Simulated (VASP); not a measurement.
# Sc (P6/mmm) in VASP: notebook, part 2 of 2

VASP 6.6.1.

### Step 5. Single point, revPBE (25.29 Å³/atom)

This run uses another cell than the first one, of 25.29 Å³/atom.

INCAR

```
SYSTEM = Sc
PREC = Accurate
ENCUT = 520
EDIFF = 1E-6
ISMEAR = -1
SIGMA = 0.1
LREAL = .False.
LASPH = .True.
NELM = 80
ALGO = Normal
ISIF = 2
LWAVE = .False.
LCHARG = .True.
GGA = RE
LELF = .True.
LVHAR = .True.
NBANDS = 24
```

KPOINTS

```
Automatic mesh
0
Gamma
  8 8 11
  0 0 0
```

POSCAR

```
Sc
1.0
    5.1953879283      0.0000000000      0.0000000000
   -2.5976939642      4.4993379285      0.0000000000
    0.0000000000      0.0000000000      3.2454709285
Sc
3
Direct
    0.0000000000      0.0000000000      0.0000000000
    0.3333333333      0.6666666667      0.5000000000
    0.6666666667      0.3333333333      0.5000000000
```

Potentials or basis: VASP PAW PBE potentials, release 64 (Sc_sv).

Started as:

```bash
cat potpaw_PBE.64/Sc_sv/POTCAR > POTCAR
mpirun -np 1 vasp_std > vasp.out
```

OUTCAR:

```text
SYSTEM = Sc
   PREC = Accurate
   ENCUT = 520
   EDIFF = 1E-6
   ISMEAR = -1
   LREAL = .False.
   LASPH = .True.
   NELM = 80
   ISIF = 2
   GGA = RE

 ion  position               nearest neighbor table
   1  0.000  0.000  0.000-   2 3.41   3 3.41   2 3.41   3 3.41   3 3.41   3 3.41   2 3.41   2 3.41
                             3 3.41   3 3.41   2 3.41   2 3.41
   2  0.333  0.667  0.500-   3 3.00   3 3.00   3 3.00   1 3.41   1 3.41   1 3.41   1 3.41   1 3.41
                             1 3.41
   3  0.667  0.333  0.500-   2 3.00   2 3.00   2 3.00   1 3.41   1 3.41   1 3.41   1 3.41   1 3.41
                             1 3.41

  LATTYP: Found a hexagonal cell.
 ALAT       =     5.1953879283
 C/A-ratio  =     0.6246830792

  Lattice vectors:

 A1 = (   5.1953879283,   0.0000000000,   0.0000000000)
 A2 = (  -2.5976939642,   4.4993379285,   0.0000000000)
 A3 = (   0.0000000000,   0.0000000000,   3.2454709285)

Analysis of symmetry for initial positions (statically):
=====================================================================
 Subroutine PRICEL returns:
 Original cell was already a primitive cell.

 Routine SETGRP: Setting up the symmetry group for a
 hexagonal supercell.

 Subroutine GETGRP returns: Found 24 space group operations
 (whereof 24 operations were pure point group operations)
 out of a pool of 24 trial point group operations.

The static configuration has the point symmetry D_6h.

Analysis of symmetry for dynamics (positions and initial velocities):
=====================================================================
 Subroutine PRICEL returns:
 Original cell was already a primitive cell.

 Routine SETGRP: Setting up the symmetry group for a
 hexagonal supercell.

 Subroutine GETGRP returns: Found 24 space group operations
 (whereof 24 operations were pure point group operations)
 out of a pool of 24 trial point group operations.

The dynamic configuration has the point symmetry D_6h.

 Subroutine INISYM returns: Found 24 space group operations
 (whereof 24 operations are pure point group operations),
 and found     1 'primitive' translations

----------------------------------------------------------------------------------------

                                     Primitive cell

  volume of cell :      75.8655

  direct lattice vectors                    reciprocal lattice vectors
     5.195387928  0.000000000  0.000000000     0.192478409  0.111127461  0.000000000
    -2.597693964  4.499337929  0.000000000     0.000000000  0.222254922  0.000000000
     0.000000000  0.000000000  3.245470929     0.000000000  0.000000000  0.308121694

  length of vectors
     5.195387928  5.195387928  3.245470929     0.222254922  0.222254922  0.308121694

  position of ions in fractional coordinates (direct lattice)
     0.000000000  0.000000000  0.000000000
     0.333333333  0.666666667  0.500000000
     0.666666667  0.333333333  0.500000000

  ion indices of the primitive-cell ions
   primitive index   ion index
                 1           1
                 2           2
                 3           3

----------------------------------------------------------------------------------------

 KPOINTS: Automatic mesh

Automatic generation of k-mesh.
 Grid dimensions read from file:
 generate k-points for:    8    8   11

 Generating k-lattice:

  Cartesian coordinates                     Fractional coordinates (reciprocal lattice)
     0.024059801  0.013890933  0.000000000     0.125000000  0.000000000  0.000000000
     0.000000000  0.027781865  0.000000000     0.000000000  0.125000000  0.000000000
     0.000000000  0.000000000  0.028011063     0.000000000  0.000000000  0.090909091

  Length of vectors
     0.027781865  0.027781865  0.028011063

  Shift w.r.t. Gamma in fractional coordinates (k-lattice)
     0.000000000  0.000000000  0.000000000

 Subroutine IBZKPT returns following result:
 ===========================================

 Found     60 irreducible k-points:

 Following reciprocal coordinates:
            Coordinates               Weight
  0.000000  0.000000  0.000000      1.000000
  0.125000  0.000000  0.000000      6.000000
  0.250000  0.000000  0.000000      6.000000
  0.375000 -0.000000  0.000000      6.000000
  0.500000  0.000000  0.000000      3.000000
  0.125000  0.125000  0.000000      6.000000
[... 16 lines left out ...]
  0.250000  0.000000  0.181818     12.000000
  0.375000 -0.000000  0.181818     12.000000
 [... further k-points ...]
   k-points           NKPTS =     60   k-points in BZ     NKDIM =     60   number of bands    NBANDS=     24
   number of dos      NEDOS =    301   number of ions     NIONS =      3
   total plane-waves  NPLWV =  38400
   dimension x,y,z NGX =    40 NGY =   40 NGZ =   24
   dimension x,y,z NGXF=    80 NGYF=   80 NGZF=   48
   ions per type =               3
   NGX,Y,Z   is equivalent  to a cutoff of  12.80, 12.80, 12.29 a.u.
   NGXF,Y,Z  is equivalent  to a cutoff of  25.60, 25.60, 24.59 a.u.
 SYSTEM =  Sc
   PREC   = accura    normal or accurate (medium, high low for compatibility)
   ISTART =      0    job   : 0-new  1-cont  2-samecut
   ICHARG =      2    charge: 1-file 2-atom 10-const
   ISPIN  =      1    spin polarized calculation?
   LNONCOLLINEAR =      F non collinear calculations
   LSORBIT =      F    spin-orbit coupling
   LASPH  =      T    aspherical Exc in radial PAW
   ENCUT  =  520.0 eV  38.22 Ry    6.18 a.u.   9.66  9.66  6.03*2*pi/ulx,y,z
   NELM   =     80;   NELMIN=  2; NELMDL= -5     # of ELM steps
   EDIFF  = 0.1E-05   stopping-criterion for ELM
   LREAL  =      F    real-space projection
   EDIFFG = 0.1E-04   stopping-criterion for IOM
   NSW    =      0    number of steps for IOM
   IBRION =     -1    ionic relax: 0-MD 1-quasi-New 2-CG
   NFREE  =      0    steps in history (QN), initial steepest desc. (CG)
   ISIF   =      2    stress and relaxation
   ISYM   =      2    0-nonsym 1-usesym 2-fastsym
   POTIM  = 0.5000    time-step for ionic-motion
   TEBEG  =    0.0;   TEEND  =   0.0 temperature during run
   PSTRESS=    0.0 pullay stress
   NELECT =      33.0000    total number of electrons
   NUPDOWN=      -1.0000    fix difference up-down
   EMIN   =  10.00;   EMAX   =-10.00  energy-range for DOS
   EFERMI =   0.00;   METHOD = LEGACY
   ISMEAR =    -1;   SIGMA  =   0.10  broadening in eV -4-tet -1-fermi 0-gaus
   EFERMI_NEDOS =   21; number of points for ismear=-14 and -15
   IALGO  =     38    algorithm
   IMIX   =      4    mixing-type and parameters
     AMIX     =   0.40;   BMIX     =  1.00
     AMIX_MAG =   1.60;   BMIX_MAG =  1.00
  volume/ion in A,a.u.               =      25.29       170.66
  Fermi-wavevector in a.u.,A,eV,Ry     =   1.240408  2.344032 20.934101  1.538613
  Thomas-Fermi vector in A             =   2.374850
   LORBIT       =      0    0 simple, 1 ext, 2 COOP (PROOUT), +10 PAW based schemes
   GGA     = RE    functional components
   LHFCALC =     F    Hartree Fock is set to
   AEXX    =    0.0000 exact exchange contribution
   IVDW    =     0    specifies the selected vdW correction
   LEPSILON=     F    determine dielectric tensor
   LRPA    =     F    only Hartree local field effects (RPA)
 non-spin polarized calculation
  energy-cutoff  :      520.00
  volume of cell :       75.87
 maximum number of plane-waves:      2077
 NGX is ok and might be reduce to    40

 number of electron      33.0000003 magnetization

 Free energy of the ion-electron system (eV)
  ---------------------------------------------------
  ext. energy  EPLUGINS =         0.00000000
  ---------------------------------------------------
  free energy    TOTEN  =       -17.91336346 eV

  energy without entropy =      -17.71515087  energy(sigma->0) =      -17.81425717

 E-fermi :   3.5790     XC(G=0):  -9.6814

 val. band max:        3.5778570435   @ k =   0.1250   0.0000   0.0909
 cond. band min:       3.5825886155   @ k =   0.2500   0.0000   0.0000
 fundamental gap:      0.0047315720
 Fermi energy:         3.5790249925

 k-point     1 :       0.0000    0.0000    0.0000
  band No.  band energies     occupation
      1     -46.0180      2.00000
      2     -45.9697      2.00000
      3     -45.9195      2.00000
      4     -24.7003      2.00000
      5     -24.7003      2.00000
      6     -24.6101      2.00000
[... 16 lines left out ...]
     23       5.9167      0.00000
     24       5.9297      0.00000
[... 598 lines left out ...]
      2     -45.9676      2.00000
      3     -45.9335      2.00000
      4     -24.7532      2.00000
      5     -24.6664      2.00000
      6     -24.5725      2.00000
[... 16 lines left out ...]
     23       5.7653      0.00000
     24       6.1949      0.00000

 [... further k-points ...]
[... 5 lines left out ...]
  --------------------------------------------------------------------------------------
  -------------------------------------------------------------------------------------
  Total        0.0027840      0.0027840      0.0015337     -0.0000000     -0.0000000     -0.0000000
  in kB        0.0587953      0.0587953      0.0323900     -0.0000000     -0.0000000     -0.0000000
  external PRESSURE =       0.0499935 kB  Pullay stress =       0.0000000 kB

 VOLUME and BASIS-vectors are now :
 -----------------------------------------------------------------------------
  energy-cutoff  :      520.00
  volume of cell :       75.87
      direct lattice vectors                 reciprocal lattice vectors
     5.195387928  0.000000000  0.000000000     0.192478409  0.111127461  0.000000000
    -2.597693964  4.499337929  0.000000000     0.000000000  0.222254922  0.000000000
     0.000000000  0.000000000  3.245470929     0.000000000  0.000000000  0.308121694

 POSITION                                       TOTAL-FORCE (eV/Angst)
 -----------------------------------------------------------------------------------
      0.00000      0.00000      0.00000        -0.000000      0.000000      0.000000
     -0.00000      2.99956      1.62274         0.000000      0.000000      0.000000
      2.59769      1.49978      1.62274        -0.000000     -0.000000      0.000000
 -----------------------------------------------------------------------------------
    total drift:                               -0.000000      0.000000      0.000000

  FREE ENERGIE OF THE ION-ELECTRON SYSTEM (eV)
  ---------------------------------------------------
  free  energy   TOTEN  =       -17.9133634624 eV

  energy  without entropy=      -17.7151508747  energy(sigma->0) =      -17.81425717
```

stdout:

```text
POSCAR found type information on POSCAR Sc
 POSCAR found :  1 types and       3 ions
 scaLAPACK will be used
 -----------------------------------------------------------------------------
|                                                                             |
|                                                                             |
|     You enforced a specific xc type in the INCAR file but a different       |
|     I HOPE YOU KNOW WHAT YOU ARE DOING!                                     |
|                                                                             |
 -----------------------------------------------------------------------------

 LDA part: xc-table for (Slater+PW92), standard interpolation
 POSCAR, INCAR and KPOINTS ok, starting setup
 FFT: planning ... GRIDC
 FFT: planning ... GRID_SOFT
 FFT: planning ... GRID
 WAVECAR not read
 entering main loop
```

It took 2 min on 1 thread of Intel Xeon Platinum 8259CL at 2.50GHz (Skylake/Cascade Lake), shared host; peak memory 0.24 GiB.

What came out:

```yaml
Free_energy: -17.9134 eV
Pressure: 0.0 GPa
Band_gap_on_the_k_mesh: zero (an odd number of electrons rules out a gap without spin polarisation)
```

Caveat: the PAW data sets were made with another functional, which shifts forces and pressure a little.

### Step 6. Single point, revPBE (26.30 Å³/atom)

This run uses another cell than the first one, of 26.30 Å³/atom.

INCAR

```
PREC     = Accurate       # precision mode
ENCUT    = 520            # plane-wave cutoff, eV
EDIFF    = 1E-6           # SCF threshold, eV
ISMEAR   = -1             # smearing method
SIGMA    = 0.1            # smearing width, eV
LREAL    = False          # projectors in reciprocal space
LASPH    = True           # aspherical terms in the spheres
NELM     = 100            # most SCF steps
ALGO     = Normal         # electronic algorithm
ISIF     = 2              # what is computed and relaxed
LWAVE    = False          # write WAVECAR
LCHARG   = True           # write CHGCAR
GGA      = RE             # functional
LELF     = True           # ELF
LVHAR    = True         
NBANDS   = 24             # bands
```

KPOINTS

```
Automatic mesh
0
Gamma
  8 8 11
```

POSCAR

```
Sc
1.0
    5.2637561361      0.0000000000      0.0000000000
   -2.6318780680      4.5585465332      0.0000000000
    0.0000000000      0.0000000000      3.2881793911
Sc
3
Direct
    0.0000000000      0.0000000000      0.0000000000
    0.3333333333      0.6666666667      0.5000000000
    0.6666666667      0.3333333333      0.5000000000
```

Potentials or basis: VASP PAW PBE potentials, release 64 (Sc_sv).

Started as:

```bash
cat potpaw_PBE.64/Sc_sv/POTCAR > POTCAR
mpirun -np 1 vasp_std > vasp.out
```

Run time: 1.9 min. Hardware: 1 thread of Intel Xeon Platinum 8259CL at 2.50GHz (Skylake/Cascade Lake), shared host; peak memory 0.23 GiB.

The run converged. Its results:

```
Free energy            : -17.8969 eV
Pressure               : -1.8 GPa
Band gap on the k mesh : zero (an odd number of electrons rules out a gap without spin polarisation)
```

Stress tensor (GPa, compression positive):
```
-1.80  0.00  0.00
 0.00 -1.80  0.00
 0.00  0.00 -1.90
```

Levels at points of the mesh, in eV from the Fermi level:
| k point | band 14 | band 15 | band 16 | band 17 | band 18 | band 19 |
| --- | --- | --- | --- | --- | --- | --- |
| (0.00, 0.00, 0.00) | -0.67 | -0.08 | -0.08 | -0.07 | -0.07 | 0.62 |
| (0.50, 0.00, 0.00) | -3.01 | -1.49 | 0.46 | 0.53 | 0.59 | 0.63 |

Caveat: the PAW data sets were made with another functional, which shifts forces and pressure a little.

### Step 7. The runs side by side

```tsv
cell	gap on the mesh (eV)	pressure (GPa)
a = 4.979, b = 4.979, c = 3.110 Å, angles 90.0, 90.0, 120.0°, 3 atoms	none	7.9
a = 5.053, b = 5.053, c = 3.157 Å, angles 90.0, 90.0, 120.0°, 3 atoms	none	4.8
a = 5.125, b = 5.125, c = 3.202 Å, angles 90.0, 90.0, 120.0°, 3 atoms	none	2.2
a = 5.195, b = 5.195, c = 3.245 Å, angles 90.0, 90.0, 120.0°, 3 atoms	none	0.0
a = 5.264, b = 5.264, c = 3.288 Å, angles 90.0, 90.0, 120.0°, 3 atoms	none	-1.8
```

Alike in all rows: task single point; level revPBE; potentials or basis VASP PAW PBE potentials, release 64 (Sc_sv); no spin polarisation; k mesh 8 × 8 × 11; cutoff (eV) 520; smearing fermi-dirac 0.1 eV.

Caveats: the PAW data sets were made with another functional, which shifts forces and pressure a little; the cell stands under pressure (at least some runs).

Absolute energies hang on the potentials; compare differences alone.

The gap in the log of VASP goes by the Fermi energy; the results here count the filled bands.